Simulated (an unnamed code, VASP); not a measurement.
## Two plane-wave programs on B109N107

```
B N
1.0
    11.19755    6.46491    0.00000
   -11.19755    6.46491    0.00000
     0.00000    0.00000   12.99097
B N
109 107
Direct
  0.99997 0.22290 0.12623
  0.11104 0.11172 0.12523
  0.22223 0.00067 0.12683
  0.00019 0.11102 0.37943
  0.11154 0.99970 0.37977
  0.22233 0.22185 0.36809
  0.00000 0.22206 0.62648
  0.11113 0.11098 0.62547
  0.22221 0.99985 0.62684
  0.00000 0.11132 0.87593
  0.11112 0.00021 0.87609
  0.22220 0.22241 0.87321
  0.00003 0.55626 0.12761
  0.11106 0.44514 0.12430
  0.22191 0.33381 0.11992
  0.99889 0.44388 0.38017
  0.10812 0.33198 0.37610
  0.22006 0.55573 0.37586
  0.99992 0.55534 0.62753
  0.11109 0.44424 0.62523
  0.22224 0.33319 0.62190
  0.99999 0.44465 0.87617
  0.11109 0.33353 0.87425
  0.22221 0.55577 0.87410
  0.00002 0.88958 0.12777
  0.11114 0.77848 0.12870
  0.22221 0.66739 0.12605
  0.00089 0.77810 0.38163
  0.11020 0.66612 0.38145
  0.22214 0.88737 0.38183
  0.99996 0.88872 0.62766
  0.11106 0.77757 0.62836
  0.22218 0.66642 0.62632
  0.00000 0.77799 0.87675
  0.11111 0.66687 0.87670
  0.22222 0.88909 0.87691
  0.33309 0.22262 0.12104
  0.44447 0.11177 0.12541
  0.55558 0.00071 0.12788
  0.33248 0.10761 0.37751
  0.44439 0.99835 0.38076
  0.55628 0.21952 0.37742
  0.33334 0.22209 0.62225
  0.44439 0.11093 0.62582
  0.55549 0.99976 0.62769
  0.33333 0.11130 0.87470
  0.44445 0.00020 0.87643
  0.55556 0.22241 0.87470
  0.33324 0.55651 0.11945
  0.44447 0.44527 0.11618
  0.55584 0.33400 0.12097
  0.32340 0.44374 0.34623
  0.44436 0.32302 0.34896
  0.56543 0.56479 0.34606
  0.44441 0.44355 0.32079
  0.33329 0.55529 0.62160
  0.44440 0.44424 0.61967
  0.55545 0.33314 0.62218
  0.33329 0.44465 0.87132
  0.44445 0.33350 0.87165
  0.55559 0.55580 0.87128
  0.33335 0.88959 0.12792
  0.44447 0.77857 0.12465
  0.55569 0.66773 0.11939
  0.33309 0.77669 0.37919
  0.44440 0.66586 0.36673
  0.55570 0.88801 0.37915
  0.33329 0.88866 0.62774
  0.44439 0.77750 0.62505
  0.55549 0.66639 0.62155
  0.33333 0.77798 0.87582
  0.44445 0.66690 0.87272
  0.55556 0.88910 0.87578
  0.66670 0.22290 0.12675
  0.77780 0.11181 0.12863
  0.88890 0.00069 0.12759
  0.66664 0.10963 0.38174
  0.77859 0.00033 0.38143
  0.88790 0.22161 0.38157
  0.66657 0.22202 0.62674
  0.77772 0.11090 0.62829
  0.88886 0.99981 0.62754
  0.66667 0.11131 0.87690
  0.77778 0.00021 0.87664
  0.88889 0.22243 0.87678
  0.66702 0.55637 0.11981
  0.77789 0.44515 0.12514
  0.88891 0.33402 0.12774
  0.66645 0.44391 0.36792
  0.77724 0.33256 0.37964
  0.88859 0.55522 0.37936
  0.66655 0.55534 0.62180
  0.77766 0.44424 0.62536
  0.88882 0.33314 0.62761
  0.66668 0.44465 0.87318
  0.77777 0.33353 0.87611
  0.88889 0.55577 0.87594
  0.66672 0.88964 0.12599
  0.77787 0.77855 0.12423
  0.88896 0.66740 0.12619
  0.66874 0.78008 0.37585
  0.78069 0.66827 0.37604
  0.88990 0.88938 0.38022
  0.66660 0.88863 0.62627
  0.77769 0.77755 0.62518
  0.88879 0.66646 0.62643
  0.66668 0.77801 0.87402
  0.77780 0.66689 0.87419
  0.88889 0.88910 0.87610
  0.99824 0.22109 0.38057
  0.11155 0.11105 0.37675
  0.22158 0.99771 0.38116
  0.00005 0.11183 0.12686
  0.11116 0.00073 0.12717
  0.22223 0.22292 0.12141
  0.00000 0.22243 0.87591
  0.11112 0.11133 0.87518
  0.22223 0.00021 0.87622
  0.00000 0.11095 0.62690
  0.11109 0.99985 0.62710
  0.22221 0.22206 0.62249
  0.99924 0.55498 0.38066
  0.10945 0.44387 0.37799
  0.21764 0.33161 0.36514
  0.00001 0.44514 0.12709
  0.11105 0.33401 0.12308
  0.22218 0.55628 0.12285
  0.99999 0.55576 0.87672
  0.11110 0.44465 0.87486
  0.22220 0.33353 0.87234
  0.99995 0.44424 0.62729
  0.11109 0.33315 0.62440
  0.22219 0.55534 0.62421
  0.00067 0.88904 0.38092
  0.11107 0.77719 0.38199
  0.22107 0.66663 0.38033
  0.00002 0.77848 0.12830
  0.11113 0.66736 0.12818
  0.22225 0.88960 0.12857
  0.00001 0.88910 0.87676
  0.11111 0.77798 0.87737
  0.22222 0.66687 0.87577
  0.99994 0.77758 0.62813
  0.11105 0.66645 0.62801
  0.22218 0.88869 0.62833
  0.33215 0.21721 0.36717
  0.44439 0.10893 0.37940
  0.55549 0.99868 0.38094
  0.33335 0.11180 0.12424
  0.44447 0.00071 0.12766
  0.55559 0.22292 0.12418
  0.33333 0.22241 0.87271
  0.44444 0.11131 0.87542
  0.55556 0.00020 0.87685
  0.33330 0.11094 0.62497
  0.44439 0.99978 0.62766
  0.55549 0.22204 0.62489
  0.32993 0.55605 0.36463
  0.55661 0.32945 0.36704
  0.33313 0.44515 0.11623
  0.44446 0.33398 0.11814
  0.55581 0.55650 0.11613
  0.33332 0.55577 0.87207
  0.44444 0.44465 0.87065
  0.55556 0.33353 0.87270
  0.33330 0.44424 0.62000
  0.44440 0.33315 0.62046
  0.55549 0.55533 0.61993
  0.33330 0.88757 0.38099
  0.44440 0.77664 0.37598
  0.55888 0.67053 0.36463
  0.33336 0.77846 0.12669
  0.44446 0.66738 0.12042
  0.55557 0.88956 0.12665
  0.33334 0.88909 0.87686
  0.44444 0.77798 0.87479
  0.55557 0.66690 0.87201
  0.33330 0.77753 0.62674
  0.44439 0.66642 0.62188
  0.55548 0.88863 0.62668
  0.66720 0.22053 0.38102
  0.77772 0.11053 0.38191
  0.88954 0.00014 0.38072
  0.66668 0.11181 0.12850
  0.77780 0.00070 0.12812
  0.88891 0.22292 0.12826
  0.66666 0.22243 0.87623
  0.77778 0.11132 0.87736
  0.88890 0.00021 0.87666
  0.66660 0.11090 0.62823
  0.77773 0.99978 0.62797
  0.88885 0.22204 0.62809
  0.67117 0.55840 0.36498
  0.77723 0.44390 0.37662
  0.88812 0.33278 0.38084
  0.66670 0.44516 0.12131
  0.77777 0.33404 0.12709
  0.88888 0.55625 0.12681
  0.66669 0.55577 0.87228
  0.77777 0.44465 0.87519
  0.88888 0.33354 0.87681
  0.66658 0.44424 0.62238
  0.77769 0.33315 0.62699
  0.88879 0.55534 0.62683
  0.66772 0.88997 0.38029
  0.77934 0.77882 0.37799
  0.89055 0.66724 0.38058
  0.66675 0.77857 0.12278
  0.77788 0.66742 0.12299
  0.88892 0.88960 0.12706
  0.66667 0.88910 0.87568
  0.77779 0.77799 0.87477
  0.88889 0.66688 0.87588
  0.66660 0.77754 0.62415
  0.77770 0.66645 0.62432
  0.88884 0.88869 0.62730
```

Alike in both runs: functional PBE; k mesh 1 × 1 × 1; no spin polarisation.

The unnamed code relaxed the structure, and its values are those at the end. VASP's run is a single point on that final structure, the one shown.

|  | VASP | unnamed code |
| --- | --- | --- |
| version | VASP 6.6.1 | unnamed code |
| potentials or method | VASP PAW PBE potentials, release 64 (B, N) | plane-wave PAW DFT |
| plane-wave cutoff (eV) | 520 | 420 |
| occupations | gaussian, width 0.01 eV | fixed |
| valence electrons in the cell | 862 | 862 |

|  | VASP | unnamed code | unnamed code less VASP |
| --- | --- | --- | --- |
| gap on the k mesh at the Fermi level (eV) | 1.52 | 1.52 | -0.004 |

Cost of the runs:

- unnamed code: 152 s of wall time on 8 threads of an Arm Neoverse V1, started by `dft run input.yaml --threads 8 --pin off --max-ram 18841MiB --backend cpu --events-out ev --progress --plain --runs-dir out`.

Each time is that of a single run on a host shared with other jobs, which can slow it. The unnamed code's time covers its whole relaxation, of 8 steps. The unnamed code was a development build.
